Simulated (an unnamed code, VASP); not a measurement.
# Cd2I3 in VASP and in the unnamed code

```
CELL_PARAMETERS angstrom
6.25152 0.00000 0.00000
0.00000 6.25152 0.00000
0.00000 0.00000 5.84203
ATOMIC_POSITIONS crystal
Cd 0.00000 0.50000 0.00000
Cd 0.50000 0.00000 0.00000
I 0.00000 0.00000 0.50000
I 0.50000 0.50000 0.50000
I 0.00000 0.00000 0.00000
```

Alike in both runs: functional PBE; k mesh 4 × 4 × 4; occupations gaussian, width 0.1 eV; no spin polarisation.

The unnamed code relaxed the structure, and its values are those at the end. VASP's run is a single point on that final structure, the one shown.

```csv
,VASP,unnamed code
version,VASP 6.6.1,unnamed code
potentials or method,"VASP PAW PBE potentials, release 64 (Cd, I)","scalar-relativistic, plane waves, PAW"
plane-wave cutoff (eV),520,420
valence electrons in the cell,45,91
```

```csv
,VASP,unnamed code,unnamed code less VASP
gap on the k mesh at the Fermi level (eV),none,none,-
pressure (GPa),0.1,0.1,-0.01
```

A gap of «none» marks a metal or a gap that the smearing closes. VASP's potentials hold 45 valence electrons a cell and the unnamed code's 91, so a difference there can come from the potentials and not from the codes.

Spin-orbit coupling is off throughout.

Time and hardware:

- unnamed code: 33 s of wall time on 1 thread of an AMD EPYC 9R14 (Zen 4), started by `dft run input.yaml --threads 1 --pin off --max-ram 2560MiB --backend cpu --events-out ev --progress --plain --runs-dir out`.

Each run was timed once on a shared host, so it is rough. The unnamed code's time covers its whole relaxation, of 5 steps. The unnamed code was a development build.
